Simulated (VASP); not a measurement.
# WSe2 (P6_3/mmc) in VASP: notebook, part 2 of 3

VASP 6.6.1. The steps go on from the part before.

## (3) Relaxation of cell and atoms, PBEsol, target pressure 5 GPa, at which the enthalpy is minimised

This run uses another cell than the first one, of 18.10 Å³/atom.

The input, INCAR:

```
SYSTEM = WSe2
PREC = Accurate
ENCUT = 600
EDIFF = 1E-6
ISMEAR = 0
SIGMA = 0.02
LREAL = .FALSE.
LASPH = .TRUE.
NELM = 60
ALGO = Normal
ISIF = 3
LWAVE = .FALSE.
LCHARG = .FALSE.
GGA = PS
IBRION = 2
NSW = 70
EDIFFG = -0.008
PSTRESS = 50.0
```

The input, KPOINTS:

```
regular mesh
0
G
  12 12 2
  0 0 0
```

The input, POSCAR:

```
WSe2
1.0
    3.1774625158      0.0000000000      0.0000000000
   -1.5887312579      2.7517632583      0.0000000000
    0.0000000000      0.0000000000     12.4211206393
W Se
2 4
Direct
    0.6666666667      0.3333333333      0.7500000000
    0.3333333333      0.6666666667      0.2500000000
    0.3333333333      0.6666666667      0.8820413613
    0.6666666667      0.3333333333      0.3820413613
    0.3333333333      0.6666666667      0.6179586387
    0.6666666667      0.3333333333      0.1179586387
```

Potentials or basis: VASP PAW PBE potentials, release 64 (W_sv, Se).

The run is started by

```sh
$ cat potpaw_PBE.64/W_sv/POTCAR potpaw_PBE.64/Se/POTCAR > POTCAR
$ mpirun -np 1 vasp_std > vasp.out
```

OUTCAR:

```text
SYSTEM = WSe2
   PREC = Accurate
   ENCUT = 600
   EDIFF = 1E-6
   ISMEAR = 0
   LREAL = .FALSE.
   LASPH = .TRUE.
   NELM = 60
   ISIF = 3
   GGA = PS
   IBRION = 2
   NSW = 70
   EDIFFG = -0.008
   PSTRESS = 50.0

 ion  position               nearest neighbor table
   1  0.667  0.333  0.750-   3 2.46   5 2.46   3 2.46   5 2.46   3 2.46   5 2.46
   2  0.333  0.667  0.250-   4 2.46   6 2.46   4 2.46   6 2.46   4 2.46   6 2.46
   3  0.333  0.667  0.882-   1 2.46   1 2.46   1 2.46
   4  0.667  0.333  0.382-   2 2.46   2 2.46   2 2.46
   5  0.333  0.667  0.618-   1 2.46   1 2.46   1 2.46
   6  0.667  0.333  0.118-   2 2.46   2 2.46   2 2.46

  LATTYP: Found a hexagonal cell.
 ALAT       =     3.1774625158
 C/A-ratio  =     3.9091320755

  Lattice vectors:

 A1 = (   3.1774625158,   0.0000000000,   0.0000000000)
 A2 = (  -1.5887312579,   2.7517632583,   0.0000000000)
 A3 = (   0.0000000000,   0.0000000000,  12.4211206393)

Analysis of symmetry for initial positions (statically):
=====================================================================
 Subroutine PRICEL returns:
 Original cell was already a primitive cell.

 Routine SETGRP: Setting up the symmetry group for a
 hexagonal supercell.

 Subroutine GETGRP returns: Found 24 space group operations
 (whereof 12 operations were pure point group operations)
 out of a pool of 24 trial point group operations.

The static configuration has the point symmetry D_3d.
 The point group associated with its full space group is D_6h.

Analysis of symmetry for dynamics (positions and initial velocities):
=====================================================================
 Subroutine PRICEL returns:
 Original cell was already a primitive cell.

 Routine SETGRP: Setting up the symmetry group for a
 hexagonal supercell.

 Subroutine GETGRP returns: Found 24 space group operations
 (whereof 12 operations were pure point group operations)
 out of a pool of 24 trial point group operations.

The dynamic configuration has the point symmetry D_3d.
 The point group associated with its full space group is D_6h.

 Subroutine INISYM returns: Found 24 space group operations
 (whereof 12 operations are pure point group operations),
 and found     1 'primitive' translations

----------------------------------------------------------------------------------------

                                     Primitive cell

  volume of cell :     108.6056

  direct lattice vectors                    reciprocal lattice vectors
     3.177462516  0.000000000  0.000000000     0.314716537  0.181701677  0.000000000
    -1.588731258  2.751763258  0.000000000     0.000000000  0.363403355  0.000000000
     0.000000000  0.000000000 12.421120639     0.000000000  0.000000000  0.080508034

  length of vectors
     3.177462516  3.177462516 12.421120639     0.363403355  0.363403355  0.080508034

  position of ions in fractional coordinates (direct lattice)
     0.666666667  0.333333333  0.750000000
     0.333333333  0.666666667  0.250000000
     0.333333333  0.666666667  0.882041361
     0.666666667  0.333333333  0.382041361
     0.333333333  0.666666667  0.617958639
     0.666666667  0.333333333  0.117958639

  ion indices of the primitive-cell ions
   primitive index   ion index
                 1           1
[... 61 lines left out ...]
   total plane-waves  NPLWV =  78400
   dimension x,y,z NGX =    28 NGY =   28 NGZ =  100
   dimension x,y,z NGXF=    56 NGYF=   56 NGZF=  200
   ions per type =               2   4
   NGX,Y,Z   is equivalent  to a cutoff of  14.65, 14.65, 13.38 a.u.
   NGXF,Y,Z  is equivalent  to a cutoff of  29.30, 29.30, 26.77 a.u.
 SYSTEM =  WSe2
   PREC   = accura    normal or accurate (medium, high low for compatibility)
   ISTART =      0    job   : 0-new  1-cont  2-samecut
   ICHARG =      2    charge: 1-file 2-atom 10-const
   ISPIN  =      1    spin polarized calculation?
   LNONCOLLINEAR =      F non collinear calculations
   LSORBIT =      F    spin-orbit coupling
   LASPH  =      T    aspherical Exc in radial PAW
   ENCUT  =  600.0 eV  44.10 Ry    6.64 a.u.   6.35  6.35 24.81*2*pi/ulx,y,z
   NELM   =     60;   NELMIN=  2; NELMDL= -5     # of ELM steps
   EDIFF  = 0.1E-05   stopping-criterion for ELM
   LREAL  =      F    real-space projection
   EDIFFG = -.8E-02   stopping-criterion for IOM
   NSW    =     70    number of steps for IOM
   IBRION =      2    ionic relax: 0-MD 1-quasi-New 2-CG
   NFREE  =      1    steps in history (QN), initial steepest desc. (CG)
   ISIF   =      3    stress and relaxation
   ISYM   =      2    0-nonsym 1-usesym 2-fastsym
   POTIM  = 0.5000    time-step for ionic-motion
   TEBEG  =    0.0;   TEEND  =   0.0 temperature during run
   PSTRESS=   50.0 pullay stress
   NELECT =      52.0000    total number of electrons
   NUPDOWN=      -1.0000    fix difference up-down
   EMIN   =  10.00;   EMAX   =-10.00  energy-range for DOS
   EFERMI =   0.00;   METHOD = LEGACY
   ISMEAR =     0;   SIGMA  =   0.02  broadening in eV -4-tet -1-fermi 0-gaus
   EFERMI_NEDOS =   21; number of points for ismear=-14 and -15
   IALGO  =     38    algorithm
   IMIX   =      4    mixing-type and parameters
     AMIX     =   0.40;   BMIX     =  1.00
     AMIX_MAG =   1.60;   BMIX_MAG =  1.00
  volume/ion in A,a.u.               =      18.10       122.15
  Fermi-wavevector in a.u.,A,eV,Ry     =   1.280733  2.420234 22.317315  1.640276
  Thomas-Fermi vector in A             =   2.413144
   LORBIT       =      0    0 simple, 1 ext, 2 COOP (PROOUT), +10 PAW based schemes
   GGA     = PS    functional components
   LHFCALC =     F    Hartree Fock is set to
   AEXX    =    0.0000 exact exchange contribution
   IVDW    =     0    specifies the selected vdW correction
   LEPSILON=     F    determine dielectric tensor
   LRPA    =     F    only Hartree local field effects (RPA)
 conjugate gradient relaxation of ions
 non-spin polarized calculation
 Gauss-broadening in eV      SIGMA  =   0.02
  energy-cutoff  :      600.00
  volume of cell :      108.61
 maximum number of plane-waves:      3653
 NGX is ok and might be reduce to    28

--------------------------------------- Ionic step        1  -------------------------------------------

 number of electron      52.0000002 magnetization

 Free energy of the ion-electron system (eV)
  ---------------------------------------------------
  ext. energy  EPLUGINS =         0.00000000
  ---------------------------------------------------
  free energy    TOTEN  =       -46.11164747 eV

  energy without entropy =      -46.11164747  energy(sigma->0) =      -46.11164747

------------------------ aborting loop because EDIFF is reached ----------------------------------------

  FORCE on cell =-STRESS in cart. coord.  units (eV):
  Direction    XX          YY          ZZ          XY          YZ          ZX
  --------------------------------------------------------------------------------------
  -------------------------------------------------------------------------------------
  Total        9.6630126      9.6630126     11.2952333      0.0000000     -0.0000000      0.0000000
  in kB      142.5511890    142.5511890    166.6301190      0.0000000     -0.0000000      0.0000000
  external PRESSURE =     100.5774990 kB  Pullay stress =      50.0000000 kB
[... 109 lines left out ...]
  energy  without entropy=      -46.4590383898  energy(sigma->0) =      -46.45903839

  enthalpy is  TOTEN    =       -42.9146994350 eV   P V=        3.5443389548

[... ionic steps 4 to 11 ...]

--------------------------------------- Ionic step       12  -------------------------------------------

 number of electron      52.0000003 magnetization

------------------------ aborting loop because EDIFF is reached ----------------------------------------
[... 79 lines left out ...]
--------------------------------------- Ionic step       14  -------------------------------------------

 number of electron      52.0000003 magnetization

 Free energy of the ion-electron system (eV)
  ---------------------------------------------------
  ext. energy  EPLUGINS =         0.00000000
  ---------------------------------------------------
  free energy    TOTEN  =       -46.41028887 eV

  energy without entropy =      -46.41028887  energy(sigma->0) =      -46.41028887

 E-fermi :   7.5320     XC(G=0): -11.4306

 val. band max:        7.2439332406   @ k =   0.0000   0.0000   0.0000
 cond. band min:       7.9202104713   @ k =   0.1667   0.1667   0.0000
 fundamental gap:      0.6762772307
 Fermi energy:         7.5320302664

 k-point     1 :       0.0000    0.0000    0.0000
  band No.  band energies     occupation
      1     -67.0641      2.00000
      2     -67.0641      2.00000
      3     -31.3652      2.00000
      4     -31.3651      2.00000
      5     -31.1717      2.00000
      6     -31.1717      2.00000
[... 805 lines left out ...]
     30       9.2488      0.00000
     31      10.5283      0.00000

 [... further k-points ...]
[... 5 lines left out ...]
  --------------------------------------------------------------------------------------
  -------------------------------------------------------------------------------------
  Total        3.5002806      3.5002806      3.4362425      0.0000000      0.0000000      0.0000000
  in kB       50.3060949     50.3060949     49.3857371      0.0000000      0.0000000      0.0000000
  external PRESSURE =      -0.0006910 kB  Pullay stress =      50.0000000 kB
[... 25 lines left out ...]
  energy  without entropy=      -46.4102888660  energy(sigma->0) =      -46.41028887

  enthalpy is  TOTEN    =       -42.9313062020 eV   P V=        3.4789826640

 reached required accuracy - stopping structural energy minimisation
```

Run time: 17 min. Hardware: 1 thread of Oxide Virtual Turin-like, shared host; peak memory 0.33 GiB.

Results:

```yaml
Free_energy: -46.4103 eV
Relaxed_volume: 18.58 Å³/atom
Relaxed_cell: a = 3.225 Å, b = 3.225 Å, c = 12.376 Å, α = 90.00°, β = 90.00°, γ = 120.00°
Space_group_after_relaxing_to_0.1_Å: P6_3/mmc (No. 194)
Energy_change_on_relaxing_the_run_minimises_the_enthalpy: -49.8 meV/atom
Ionic_steps: 14
Pressure_after_relaxing: 5.0 GPa
Largest_force_after_relaxing: 0.004 eV/Å
Band_gap_on_the_k_mesh: 0.68 eV (least direct gap 1.60 eV)
```

Forces in eV/Å, atoms in the order of the input:
```
W    0.000  0.000  0.000
W    0.000  0.000  0.000
Se   0.000  0.000 -0.004
Se   0.000  0.000 -0.004
Se   0.000  0.000  0.004
Se   0.000  0.000  0.004
```

The path:
```
step  energy change (eV)  largest force (eV/Å)  pressure (GPa)  volume (Å³)
   1              0.0000                1.3425           15.06       108.61
   2              0.4145                2.2890          -13.78       127.46
   3             -0.3474                0.0253            4.25       113.57
   4             -0.3391                0.0913            4.81       113.28
   5             -0.3361                0.1125            4.98       113.19
   6             -0.3376                0.1340            4.92       113.05
   7             -0.3349                0.1615            4.86       112.86
   8             -0.3298                0.0501            4.48       112.57
   9             -0.3229                0.0469            4.16       112.31
  10             -0.3025                0.0169            4.85       111.60
  11             -0.2990                0.0124            4.94       111.49
  12             -0.2978                0.0102            4.99       111.45
  13             -0.2984                0.0109            4.99       111.47
  14             -0.2986                0.0039            5.00       111.48
```

Final structure:
```cif
data_structure
_symmetry_space_group_name_H-M 'P 1'
_symmetry_Int_Tables_number 1
_cell_length_a 3.2251
_cell_length_b 3.2251
_cell_length_c 12.3758
_cell_angle_alpha 90.000
_cell_angle_beta 90.000
_cell_angle_gamma 120.000
_cell_volume 111.48
loop_
_atom_site_label
_atom_site_type_symbol
_atom_site_fract_x
_atom_site_fract_y
_atom_site_fract_z
_atom_site_occupancy
W1 W 0.66667 0.33333 0.75000 1
W2 W 0.33333 0.66667 0.25000 1
Se1 Se 0.33333 0.66667 0.88614 1
Se2 Se 0.66667 0.33333 0.38614 1
Se3 Se 0.33333 0.66667 0.61386 1
Se4 Se 0.66667 0.33333 0.11386 1
```

Levels at points of the mesh, in eV from the valence-band top:
| k point | band 24 | band 25 | band 26 | band 27 | band 28 | band 29 |
| --- | --- | --- | --- | --- | --- | --- |
| (0.00, 0.00, 0.00) | -1.46 | -0.75 | 0.00 | 2.66 | 2.66 | 2.67 |
| (0.50, 0.00, 0.00) | -1.47 | -1.46 | -0.98 | 2.17 | 2.25 | 2.31 |
| (0.00, 0.00, 0.50) | -1.52 | -0.18 | -0.18 | 2.65 | 2.65 | 2.65 |
| (0.50, 0.00, 0.50) | -1.54 | -1.22 | -1.22 | 2.27 | 2.27 | 2.55 |

Caveat: the cell is relaxed towards a set pressure, so the run minimises the enthalpy, not the energy; the PAW data sets were made with another functional, which shifts forces and pressure a little; spin-orbit coupling is left out, which moves the levels of the heavy elements. A k mesh can miss the band edges.

[end of part 2 of 3]

The gap in the log of VASP goes by the Fermi energy; the results here count the filled bands.